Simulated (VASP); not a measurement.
Set up this calculation in VASP 6.6.1, as the native input.

| Quantity | Value |
| --- | --- |
| Task | single point |
| Functional | PBE |
| Dispersion | D3(BJ) |
| Potentials or basis | VASP PAW PBE potentials, release 64 (Mo_sv, Se) |
| Cutoff | 400 eV |
| k mesh | 15 × 15 × 1 |
| Occupations | gaussian, width 0.1 eV |
| Spin | no spin polarisation |
| Dipole correction | yes |
| Further INCAR settings | ALGO = Normal; EDIFF = 1e-06; NBANDS = 20; NELMDL = -8 |

The structure of MoSe2 lies in POSCAR:

```
MoSe2
1.0
    3.0720000000      0.0000000000      0.0000000000
   -1.5360000000      2.6604300404      0.0000000000
    0.0000000000      0.0000000000     32.0000000000
Mo Se
1 2
Direct
    0.0000000000      0.0000000000      0.5000000000
    0.3333333333      0.6666666667      0.5507187500
    0.6666666667      0.3333333333      0.4492812500
```

One way to write it, as run:

INCAR

```
SYSTEM = MoSe2
PREC = Accurate
ENCUT = 400
EDIFF = 1E-6
ISMEAR = 0
SIGMA = 0.1
LREAL = .False.
LASPH = .True.
NELM = 120
ALGO = Normal
ISIF = 2
LWAVE = .False.
LCHARG = .True.
LDIPOL = .True.
IDIPOL = 3
DIPOL = 0.5 0.5 0.500
GGA = PE
IVDW = 12
LELF = .True.
LVHAR = .True.
LVACPOTAV = .True.
NBANDS = 20
GGA_COMPAT = .False.
NELMDL = -8
```

KPOINTS

```
regular mesh
0
Gamma
  15 15 1
  0 0 0
```

Potentials or basis: VASP PAW PBE potentials, release 64 (Mo_sv, Se).

The run is started by

```sh
$ cat potpaw_PBE.64/Mo_sv/POTCAR potpaw_PBE.64/Se/POTCAR > POTCAR
$ mpirun -np 1 vasp_std > vasp.out
```

It gave:

| Item | Value |
| --- | --- |
| Largest force | 3.598 eV/Å |
| Band gap on the k mesh | zero (bands 13 and 14 overlap by 0.30 eV) |
| Dispersion energy per atom | -0.403 eV |
| Work function of the upper face | 4.42 eV |
| Work function of the lower face | 4.42 eV |

Wall time 4.7 min on 1 thread of AMD EPYC 7R13, on a shared host, peak memory 0.3 GiB.
